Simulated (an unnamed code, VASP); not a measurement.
Two plane-wave programs on SiC

The input INCAR:

```
SYSTEM = SiC
PREC = Accurate
ENCUT = 600
EDIFF = 1E-6
ISMEAR = 0
SIGMA = 0.05
LREAL = .FALSE.
LASPH = .TRUE.
NELM = 120
ALGO = Normal
ISIF = 2
LWAVE = .FALSE.
LCHARG = .TRUE.
GGA = PE
LELF = .TRUE.
LVHAR = .TRUE.
NBANDS = 16
GGA_COMPAT = .FALSE.
```

KPOINTS

```
regular mesh
0
G
  12 12 6
  0 0 0
```

Contents of POSCAR:

```
SiC
1.0
    2.9773840594      0.0508384759     -0.0843270187
   -1.4446646181      2.6332003183      0.1617796493
   -0.1383885041      0.2266691521      4.7537746113
Si C
2 2
Direct
    0.3378770290      0.6986047982      0.0023651030
    0.6507248023      0.3089885560      0.4941769351
    0.3419972308      0.6818304806      0.3942476987
    0.6694009379      0.3105761651      0.8792102632
```

Input for the unnamed code:

```yaml
crystal:
  lattice:
    - [2.9773840594, 0.0508384759, -0.0843270187]
    - [-1.4446646181, 2.6332003183, 0.1617796493]
    - [-0.1383885041, 0.2266691521, 4.7537746113]
  atoms:
    - { symbol: Si, position: [0.337877029, 0.6986047982, 0.002365103] }
    - { symbol: Si, position: [0.6507248023, 0.308988556, 0.4941769351] }
    - { symbol: C, position: [0.3419972308, 0.6818304806, 0.3942476987] }
    - { symbol: C, position: [0.6694009379, 0.3105761651, 0.8792102632] }
basis:
  ecutwfc: 420
kpoints:
  mp_grid: { grid: [12, 12, 6] }
hamiltonian:
  xc: pbe
scf:
  occupations: { method: gaussian, width: 0.05 }
output:
  forces: true
  stress: true
  eigenvalues: true
```

Change from the starting cell: all atoms moved at random (sigma 0.06 Å a component), cell strained at random (sigma 0.05).

Alike in both runs: task single point; functional PBE; k mesh 12 × 12 × 6; occupations gaussian, width 0.05 eV; no spin polarisation.

|  | VASP | unnamed code |
| --- | --- | --- |
| version | VASP 6.6.1 | unnamed code |
| potentials or method | VASP PAW PBE potentials, release 64 (Si, C) | scalar-relativistic, plane waves, PAW |
| plane-wave cutoff (eV) | 600 | 420 |
| valence electrons in the cell | 16 | 16 |

VASP gave:

```
gap on the k mesh at the Fermi level (eV)                     : 1.13
least direct gap on the mesh (eV)                             : 3.33
pressure (GPa)                                                : 32.5
traceless stress, the component that is largest in VASP (GPa) : -22.11
rms of the force components (eV/Å)                            : 2.047
```

Task: Estimate the unnamed code's values.

Result: gap on the k mesh at the Fermi level (eV): 1.14; least direct gap on the mesh (eV): 3.34; pressure (GPa): 32.7; traceless stress, the component that is largest in VASP (GPa): -22.07; rms of the force components (eV/Å): 2.047.

Atom by atom the forces differ by 0.002 eV/Å (rms over components). Both programs put the cell under a high pressure, so it lies far from rest at this level. The functional is the same, so the differences come from potentials, cutoffs and numerics.

Time and hardware:

- unnamed code: 4.2 s of wall time on 2 threads of an Intel Xeon 6975P-C (Granite Rapids), started by `dft run input.yaml --threads 2 --pin off --max-ram 5120MiB --backend cpu --events-out ev --progress --plain --runs-dir out`.

Each time is that of a single run on a shared host, so it is rough. A time includes anything else that the run computed. The unnamed code was a development build. These times show the scale of the cost.
